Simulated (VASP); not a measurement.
Set up this calculation in VASP 6.6.1, as the native input.

- Task: single point
- Functional: LDA
- Potentials or basis: VASP PAW LDA potentials, release 64 (In_d, P)
- Cutoff: 500 eV
- k mesh: 10 × 10 × 10
- Occupations: gaussian, width 0.02 eV
- Spin: no spin polarisation
- Dipole correction: no
- Further INCAR settings: ALGO = Normal; EDIFF = 1e-06; NBANDS = 16

The structure of InP lies in POSCAR:

```
InP
1.0
    0.0000000000      2.9135471974      2.9135471974
    2.9135471974      0.0000000000      2.9135471974
    2.9135471974      2.9135471974      0.0000000000
In P
1 1
Direct
    0.0000000000      0.0000000000      0.0000000000
    0.2500000000      0.2500000000      0.2500000000
```

One way to write it, as run:

INCAR

```
SYSTEM = InP
PREC     = Accurate       ! precision mode
ENCUT    = 500            ! plane-wave cutoff, eV
EDIFF    = 1E-6           ! SCF threshold, eV
ISMEAR   = 0              ! smearing method
SIGMA    = 0.02           ! smearing width, eV
LREAL    = .FALSE.        ! projectors in reciprocal space
LASPH    = .TRUE.         ! aspherical terms in the spheres
NELM     = 120            ! most SCF steps
ALGO     = Normal         ! electronic algorithm
ISIF     = 2              ! what is computed and relaxed
LWAVE    = .FALSE.        ! write WAVECAR
LCHARG   = .FALSE.        ! write CHGCAR
GGA      = CA             ! functional
NBANDS   = 16             ! bands
GGA_COMPAT= .FALSE.
```

KPOINTS

```
Automatic mesh
0
G
  10 10 10
  0 0 0
```

Potentials or basis: VASP PAW LDA potentials, release 64 (In_d, P).

Launch:

```sh
$ cat potpaw_LDA.64/In_d/POTCAR potpaw_LDA.64/P/POTCAR > POTCAR
$ mpirun -np 1 vasp_std > vasp.out
```

Results of the run:

- Pressure: 0.0 GPa
- Band gap on the k mesh: 0.61 eV

Caveat: semilocal functionals underestimate gaps, and a narrow one can read as zero; spin-orbit coupling is left out, which moves the levels of the heavy elements.

It took 38 s on 1 thread of Intel Xeon 8259CL (shared host), peak memory 0.17 GiB.
